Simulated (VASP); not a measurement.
Write the native input for VASP 6.6.1 that does the following.

- Task: single point
- Functional: LDA
- Potentials or basis: VASP PAW LDA potentials, release 64 (Cu, Au)
- Cutoff: 520 eV
- k mesh: 18 × 18 × 14
- Occupations: gaussian, width 0.15 eV
- Spin: no spin polarisation
- Dipole correction: no
- Further INCAR settings: ALGO = Fast; EDIFF = 1e-07; NBANDS = 18

The structure of CuAu lies in POSCAR:

```
CuAu
1.0
    2.9400000000      0.0000000000      0.0000000000
    0.0000000000      2.9400000000      0.0000000000
    0.0000000000      0.0000000000      3.6700000000
Cu Au
1 1
Direct
    0.5000000000      0.5000000000      0.5000000000
    0.0000000000      0.0000000000      0.0000000000
```

This cell differs from its parent crystal: strain +0.050 along x and y, +0.000 along z.

One way to write it, as run:

INCAR

```
PREC = Accurate
ENCUT = 520
EDIFF = 1E-7
ISMEAR = 0
SIGMA = 0.15
LREAL = False
LASPH = True
NELM = 60
ALGO = Fast
ISIF = 2
LWAVE = False
LCHARG = False
NBANDS = 18
```

KPOINTS

```
Automatic mesh
0
Gamma
  18 18 14
```

Potentials or basis: VASP PAW LDA potentials, release 64 (Cu, Au).

Launch:

```sh
$ cat potpaw_LDA.64/Cu/POTCAR potpaw_LDA.64/Au/POTCAR > POTCAR
$ mpirun -np 1 vasp_std > vasp.out
```

It gave:

- Pressure: -17.9 GPa
- Band gap on the k mesh: zero (bands 11 and 12 overlap by 6.66 eV)

Caveat: the cell differs from its parent crystal (strain +0.050 along x and y, +0.000 along z); the cell stands under tension; spin-orbit coupling is left out, which moves the levels of the heavy elements.

Run time: 3.8 min on 1 thread of Intel Xeon 8481C, on a shared host, peak memory 0.36 GiB.
